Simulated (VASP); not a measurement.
The system is TlSbAs2.

```xyz
8
Lattice="-3.0287 3.0287 6.2436 3.0287 -3.0287 6.2436 3.0287 3.0287 -6.2436" Properties=species:S:1:pos:R:3 pbc="T T T"
Tl    0.0000    0.0000    6.2436
Tl    3.0287    0.0000    3.1218
Sb    0.0000    3.0287    3.1218
Sb    0.0000    0.0000    0.0000
As    0.0000    3.0287    0.1176
As    0.0000    0.0000    3.0042
As    0.0000    3.0287    6.1259
As    0.0000    0.0000    9.4829
```

| Item | Value |
| --- | --- |
| Program | VASP 6.6.1 |
| Task | relaxation of cell and atoms |
| Functional | PBEsol |
| Potentials or basis | VASP PAW PBE potentials, release 64 (Tl_d, Sb, As) |
| Cutoff | 500 eV |
| k mesh | 6 × 6 × 6 |
| Occupations | fermi-dirac, width 0.03 eV |
| Spin | no spin polarisation |

At the start: pressure -7.7 GPa; volume 28.64 Å³/atom.

Q: How do energy, volume and symmetry change on relaxing?

A: Over 10 steps the energy falls by 130.1 meV/atom and the volume is 24.02 Å³/atom (-16.1 %); space group I4_1/amd (No. 141, to 0.1 Å) before and after.

The path:
```csv
step,energy change (eV),largest force (eV/Å),pressure (GPa),volume (Å³)
1,0.0000,0.1874,-7.65,229.09
2,-0.9601,0.2428,2.57,186.67
3,-1.0116,0.1518,0.03,193.24
4,-1.0113,0.1429,-0.20,193.92
5,-1.0219,0.1553,-0.20,193.67
6,-1.0279,0.1743,-0.16,193.26
7,-1.0357,0.1142,0.05,192.40
8,-1.0393,0.0337,0.35,191.26
9,-1.0400,0.0244,-0.24,192.83
10,-1.0407,0.0011,0.00,192.19
```

Final structure:
```
Tl Sb As
1.0
    -2.88375    2.88375    5.77757
     2.88375   -2.88375    5.77757
     2.88375    2.88375   -5.77757
Tl Sb As
2 2 4
Cartesian
  0.0000 0.0000 5.7776
  2.8838 0.0000 2.8888
  0.0000 2.8838 2.8888
  0.0000 0.0000 0.0000
  0.0000 2.8838 0.0620
  0.0000 0.0000 2.8268
  0.0000 2.8838 5.7155
  0.0000 0.0000 8.7284
```

Caveat: the volume moved by over 15 % at a fixed basis, so the end points are rough; the PAW data sets were made with another functional, which shifts forces and pressure a little.

The PBEsol cell relaxation behind this (8 atoms in its input) took 53 min on one MPI rank of Intel Xeon 8259CL. Command: `mpirun -np 1 vasp_std > vasp.out`. The host was shared, so the time is rough.
